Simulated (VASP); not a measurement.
Runs of VASP 6.6.1 on Mg3CdS4. The structure is that of space group I4/mmm (No. 139), or close to it. The cells are those of the table. 

| task | cell | k mesh | cutoff (eV) | smearing | gap on the mesh (eV) | pressure (GPa) | largest force (eV/Å) |
| --- | --- | --- | --- | --- | --- | --- | --- |
| single point | a = 6.516 Å, angles 131.9, 131.9, 70.5°, 8 atoms | 4 × 4 × 4 | 520 | gaussian 0.1 eV | 0.95 | -0.4 | (b) |
| single point | a = 6.777 Å, angles 131.8, 131.8, 70.5°, 8 atoms | 4 × 4 × 4 | 520 | gaussian 0.1 eV | (a) | -7.0 | 0.36 |
| single point | a = 5.306, b = 5.306, c = 6.507 Å, angles 114.1, 114.1, 90.0°, 8 atoms | 4 × 4 × 4 | 520 | gaussian 0.1 eV | 0.94 | -0.1 | 0.03 |
| single point | a = 6.507 Å, angles 131.9, 131.9, 70.4°, 8 atoms | 8 × 8 × 8 | 520 | gaussian 0.02 eV | 0.94 | -0.1 | 0.03 |
| single point | a = 5.306, b = 5.306, c = 6.506 Å, angles 114.1, 114.0, 90.0°, 8 atoms | 4 × 4 × 4 | 520 | gaussian 0.1 eV | 0.94 | -0.1 | 0.02 |
| relaxation of cell and atoms | relaxed from a = 6.777 Å, angles 131.8, 131.8, 70.5°, 8 atoms | 4 × 4 × 4 | 600 | gaussian 0.1 eV | 0.94 | 0.2 | - |

Alike in all rows: level PBE; potentials or basis VASP PAW PBE potentials, release 64 (Mg, Cd, S); no spin polarisation.

Problem. Estimate the missing entries.

Solution. (a) 0.99; (b) 0.06.

A k mesh can miss the band edges, and the runs leave out spin-orbit coupling on Cd.

Wall time of the runs with 8 atoms in the input: PBE single point (5 runs), 59 s to 4.6 min each; PBE cell relaxation, 5.3 min. They ran on one MPI rank of Intel Xeon Platinum 8375C (Ice Lake). Launch command: `mpirun -np 1 vasp_std > vasp.out`. The times give a sense of scale, and aren't a controlled comparison. The hosts were shared, so the times are rough.
